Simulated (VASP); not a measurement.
Write the native input for VASP 6.6.1 that does the following.

```yaml
Task: relaxation of cell and atoms
Functional: PBEsol
Potentials_or_basis: VASP PAW PBE potentials, release 64 (Ta_pv)
Cutoff: 500 eV
k_mesh: 14 × 14 × 14
Occupations: fermi-dirac, width 0.1 eV
Spin: no spin polarisation
Dipole_correction: no
Further_INCAR_settings: ALGO = Normal; EDIFF = 1e-07; IBRION = 2; EDIFFG = -0.01; NSW = 60; ISIF = 3
```

The structure of Ta lies in POSCAR:

```
Ta
1.0
   -1.6512800000      1.6512800000      1.6512800000
    1.6512800000     -1.6512800000      1.6512800000
    1.6512800000      1.6512800000     -1.6512800000
Ta
1
Direct
    0.0000000000      0.0000000000      0.0000000000
```

The input as run:

INCAR

```
PREC = Accurate
ENCUT = 500
EDIFF = 1E-7
ISMEAR = -1
SIGMA = 0.1
LREAL = False
LASPH = True
NELM = 120
ALGO = Normal
ISIF = 3
LWAVE = False
LCHARG = False
GGA = PS
IBRION = 2
NSW = 60
EDIFFG = -0.01
GGA_COMPAT = False
NELMIN = 4
```

KPOINTS

```
Automatic mesh
0
Gamma
  14 14 14
```

Potentials or basis: VASP PAW PBE potentials, release 64 (Ta_pv).

Command:

```sh
$ cat potpaw_PBE.64/Ta_pv/POTCAR > POTCAR
$ mpirun -np 1 vasp_std > vasp.out
```

Results of the run:

```
Relaxed volume                        : 17.70 Å³/atom
Relaxed cell                          : a = 2.844 Å, b = 2.844 Å, c = 2.844 Å, α = 109.47°, β = 109.47°, γ = 109.47°
Space group after relaxing (to 0.1 Å) : Im-3m (No. 229)
Energy gained by relaxing             : 3.6 meV/atom
Ionic steps                           : 3
Pressure after relaxing               : -0.1 GPa
Band gap on the k mesh                : zero (an odd number of electrons rules out a gap without spin polarisation)
```

Caveat: the PAW data sets were made with another functional, which shifts forces and pressure a little; spin-orbit coupling is left out, which moves the levels of the heavy elements.

Wall time 28 s on 1 thread of Intel Xeon 8481C (shared host), peak memory 0.15 GiB.
